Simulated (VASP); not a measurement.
# Al (Pm-3m) in VASP: single point with r2SCAN0

Aim: the single point of Al with r2SCAN0.

Everything below comes from runs of VASP 6.6.1. Logs are shortened: lines on timing, memory, paths and dates and some standing lists are left out, and cuts for length are marked.

## Step 1: The cell of the first run

Symmetry: Pm-3m, No. 221, cubic system. Conventional cell: a = 2.706 Å, b = 2.706 Å, c = 2.706 Å, α = 90.00°, β = 90.00°, γ = 90.00°. Al (site symmetry m-3m) has 6 Al at 2.71 Å within 3.6 Å.

This isn't the form of Al at room conditions, which is fcc.

## Step 2: Single point, r2SCAN0

The input, POSCAR:

```
Al
1.0
    2.7061118081      0.0000000000      0.0000000000
    0.0000000000      2.7061118081      0.0000000000
    0.0000000000      0.0000000000      2.7061118081
Al
1
Direct
    0.0000000000      0.0000000000      0.0000000000
```

The input, INCAR.step1:

```
ALGO = Normal
EDIFF = 1E-5
ENCUT = 440
GGA = PE
GGA_COMPAT = F
ISIF = 2
ISMEAR = -1
LASPH = T
LCHARG = F
LREAL = F
LWAVE = T
NBANDS = 8
NELM = 120
PREC = Accurate
SIGMA = 0.1
```

The input, INCAR.step2:

```
AEXX = 0.25
ALGO = Normal
EDIFF = 1E-6
ENCUT = 440
GGA_COMPAT = F
ISIF = 2
ISMEAR = -1
ISTART = 1
LASPH = T
LCHARG = F
LHFCALC = T
LMIXTAU = T
LREAL = F
LWAVE = F
METAGGA = R2SCAN
NBANDS = 8
NELM = 120
PREC = Accurate
PRECFOCK = Normal
SIGMA = 0.1
```

The input, KPOINTS:

```
k-points
0
Gamma
  6 6 6
```

Potentials or basis: VASP PAW PBE potentials, release 64 (Al).

Started as:

```bash
> cat potpaw_PBE.64/Al/POTCAR > POTCAR
> cp INCAR.step1 INCAR
> mpirun -np 1 vasp_std > vasp.out
> cp INCAR.step2 INCAR
> mpirun -np 1 vasp_std > vasp.out
```

OUTCAR:

```text
AEXX = 0.25
   EDIFF = 1E-6
   ENCUT = 440
   ISIF = 2
   ISMEAR = -1
   ISTART = 1
   LASPH = T
   LHFCALC = T
   LREAL = F
   METAGGA = R2SCAN
   NELM = 120
   PREC = Accurate
   PRECFOCK = Normal

 ion  position               nearest neighbor table
   1  0.000  0.000  0.000-

  LATTYP: Found a simple cubic cell.
 ALAT       =     2.7061118081

  Lattice vectors:

 A1 = (   2.7061118081,   0.0000000000,   0.0000000000)
 A2 = (   0.0000000000,   2.7061118081,   0.0000000000)
 A3 = (   0.0000000000,   0.0000000000,   2.7061118081)

Analysis of symmetry for initial positions (statically):
=====================================================================
 Subroutine PRICEL returns:
 Original cell was already a primitive cell.

 Routine SETGRP: Setting up the symmetry group for a
 simple cubic supercell.

 Subroutine GETGRP returns: Found 48 space group operations
 (whereof 48 operations were pure point group operations)
 out of a pool of 48 trial point group operations.

The static configuration has the point symmetry O_h .

Analysis of symmetry for dynamics (positions and initial velocities):
=====================================================================
 Subroutine PRICEL returns:
 Original cell was already a primitive cell.

 Routine SETGRP: Setting up the symmetry group for a
 simple cubic supercell.

 Subroutine GETGRP returns: Found 48 space group operations
 (whereof 48 operations were pure point group operations)
 out of a pool of 48 trial point group operations.

The dynamic configuration has the point symmetry O_h .

 Subroutine INISYM returns: Found 48 space group operations
 (whereof 48 operations are pure point group operations),
 and found     1 'primitive' translations

----------------------------------------------------------------------------------------

                                     Primitive cell

  volume of cell :      19.8170

  direct lattice vectors                    reciprocal lattice vectors
     2.706111808  0.000000000  0.000000000     0.369533881  0.000000000  0.000000000
     0.000000000  2.706111808  0.000000000     0.000000000  0.369533881  0.000000000
     0.000000000  0.000000000  2.706111808     0.000000000  0.000000000  0.369533881

  length of vectors
     2.706111808  2.706111808  2.706111808     0.369533881  0.369533881  0.369533881

  position of ions in fractional coordinates (direct lattice)
[... 80 lines left out ...]
   POTIM  = 0.5000    time-step for ionic-motion
   TEBEG  =    0.0;   TEEND  =   0.0 temperature during run
   PSTRESS=    0.0 pullay stress
   NELECT =       3.0000    total number of electrons
   NUPDOWN=      -1.0000    fix difference up-down
   EMIN   =  10.00;   EMAX   =-10.00  energy-range for DOS
   EFERMI =   0.00;   METHOD = LEGACY
   ISMEAR =    -1;   SIGMA  =   0.10  broadening in eV -4-tet -1-fermi 0-gaus
   EFERMI_NEDOS =   21; number of points for ismear=-14 and -15
   IALGO  =     38    algorithm
   IMIX   =      1    mixing-type and parameters
     AMIX     =   0.40;   BMIX     =  1.00
     AMIX_MAG =   1.60;   BMIX_MAG =  1.00
  volume/ion in A,a.u.               =      19.82       133.73
  Fermi-wavevector in a.u.,A,eV,Ry     =   0.872508  1.648801 10.357715  0.761271
  Thomas-Fermi vector in A             =   1.991768
   LORBIT       =      0    0 simple, 1 ext, 2 COOP (PROOUT), +10 PAW based schemes
   METAGGA = R2SCAN    functional components
   LHFCALC =     T    Hartree Fock is set to
   PRECFOCK=normal    Normal, Fast or Accurate (Low or Medium for compatibility)
   ENCUT4O =  -1.0   cutoff for four orbital integrals eV
   NKREDX  =     1    reduce k-point grid by
   NKREDY  =     1    reduce k-point grid by
   NKREDZ  =     1    reduce k-point grid by
   AEXX    =    0.2500 exact exchange contribution
   HFSCREEN=    0.0000 screening length (either q_TF or 0.3 A-1)
   HFSCREENC=   0.0000 screening length for correlation (either q_TF or 0.3 A-1)
   ENCUTFOCK=  -1.0 apply spherical cutoff to Coloumb kernel
   IVDW    =     0    specifies the selected vdW correction
   LEPSILON=     F    determine dielectric tensor
   LRPA    =     F    only Hartree local field effects (RPA)
 non-spin polarized calculation
  energy-cutoff  :      440.00
  volume of cell :       19.82
 maximum number of plane-waves:       437
 NGX is ok and might be reduce to    20

 number of electron       3.0000000 magnetization

 Free energy of the ion-electron system (eV)
  ---------------------------------------------------
  ext. energy  EPLUGINS =         0.00000000
  ---------------------------------------------------
  free energy    TOTEN  =        -6.12482356 eV

  energy without entropy =       -6.11943014  energy(sigma->0) =       -6.12212685

 E-fermi :   5.7820     XC(G=0):  -7.8365

 val. band max:        5.3209453171   @ k =   0.5000   0.5000   0.1667
 cond. band min:       6.0610470258   @ k =   0.5000   0.5000   0.0000
 fundamental gap:      0.7401017087
 Fermi energy:         5.7820223648

 k-point     1 :       0.0000    0.0000    0.0000
  band No.  band energies     occupation
      1      -6.1053      2.00000
      2      15.3299      0.00000
      3      15.3299      0.00000
      4      16.6152      0.00000
      5      16.6152      0.00000
      6      16.6152      0.00000
      7      23.6283      0.00000
      8      32.6397      0.00000
[... 199 lines left out ...]
 k-point    20 :       0.5000    0.5000    0.5000
  band No.  band energies     occupation
      1      10.9018      0.00000
      2      10.9018      0.00000
      3      10.9018      0.00000
      4      13.3619      0.00000
      5      13.3619      0.00000
      6      13.3619      0.00000
      7      15.4615      0.00000
      8      17.4789      0.00000

------------------------ aborting loop because EDIFF is reached ----------------------------------------

  FORCE on cell =-STRESS in cart. coord.  units (eV):
  Direction    XX          YY          ZZ          XY          YZ          ZX
  --------------------------------------------------------------------------------------
  -------------------------------------------------------------------------------------
  Total       -0.1426672     -0.1426672     -0.1426672      0.0000000      0.0000000      0.0000000
  in kB      -11.5344685    -11.5344685    -11.5344685      0.0000000      0.0000000      0.0000000
  external PRESSURE =     -11.5344685 kB  Pullay stress =       0.0000000 kB

 VOLUME and BASIS-vectors are now :
 -----------------------------------------------------------------------------
  energy-cutoff  :      440.00
  volume of cell :       19.82
      direct lattice vectors                 reciprocal lattice vectors
     2.706111808  0.000000000  0.000000000     0.369533881  0.000000000  0.000000000
     0.000000000  2.706111808  0.000000000     0.000000000  0.369533881  0.000000000
     0.000000000  0.000000000  2.706111808     0.000000000  0.000000000  0.369533881

 POSITION                                       TOTAL-FORCE (eV/Angst)
 -----------------------------------------------------------------------------------
      0.00000      0.00000      0.00000         0.000000      0.000000      0.000000
 -----------------------------------------------------------------------------------
    total drift:                               -0.000000     -0.000000     -0.000000

  FREE ENERGIE OF THE ION-ELECTRON SYSTEM (eV)
  ---------------------------------------------------
  free  energy   TOTEN  =        -6.1248235634 eV

  energy  without entropy=       -6.1194301413  energy(sigma->0) =       -6.12212685
```

OSZICAR.step1:

```text
N       E                     dE             d eps       ncg     rms          rms(c)
DAV:   1    -0.216826855904E+01   -0.21683E+01   -0.64886E+02   328   0.163E+02
DAV:   2    -0.330481250323E+01   -0.11365E+01   -0.11125E+01   416   0.162E+01
DAV:   3    -0.331202315410E+01   -0.72107E-02   -0.72049E-02   416   0.140E+00
DAV:   4    -0.331205931542E+01   -0.36161E-04   -0.36162E-04   432   0.859E-02
DAV:   5    -0.331205946360E+01   -0.14818E-06   -0.14824E-06   416   0.366E-03    0.102E+00
DAV:   6    -0.330780745684E+01    0.42520E-02   -0.19933E-03   344   0.173E-01    0.598E-01
DAV:   7    -0.330493254863E+01    0.28749E-02   -0.50869E-03   352   0.268E-01    0.951E-02
DAV:   8    -0.330494311471E+01   -0.10566E-04   -0.40167E-05   448   0.407E-02    0.752E-03
DAV:   9    -0.330494277297E+01    0.34175E-06   -0.61161E-07   248   0.321E-03
   1 F= -.33049428E+01 E0= -.32893319E+01  d E =-.312218E-01
```

Wall time 71 s (1 thread of Intel Xeon 8481C, shared host); peak memory 0.12 GiB.

Results:

```yaml
Free_energy: -6.1248 eV
Pressure: -1.2 GPa
Band_gap_on_the_k_mesh: zero (an odd number of electrons rules out a gap without spin polarisation)
```

Levels at points of the mesh, in eV from the Fermi level:
```tsv
k point	band 1	band 2	band 3	band 4	band 5
(0.00, 0.00, 0.00)	-11.89	9.55	9.55	10.83	10.83
(0.50, 0.00, 0.00)	-6.59	-5.45	12.48	14.81	14.81
(0.50, 0.50, 0.00)	-1.09	-1.09	0.28	2.83	18.82
(0.50, 0.50, 0.50)	5.12	5.12	5.12	7.58	7.58
```

Caveat: the k points lie up to 0.39 Å⁻¹ apart, too coarse for converged energies and pressures of a metal; the PAW data sets were made with another functional, which shifts forces and pressure a little.

The gap in the log of VASP goes by the Fermi energy; the results here count the filled bands.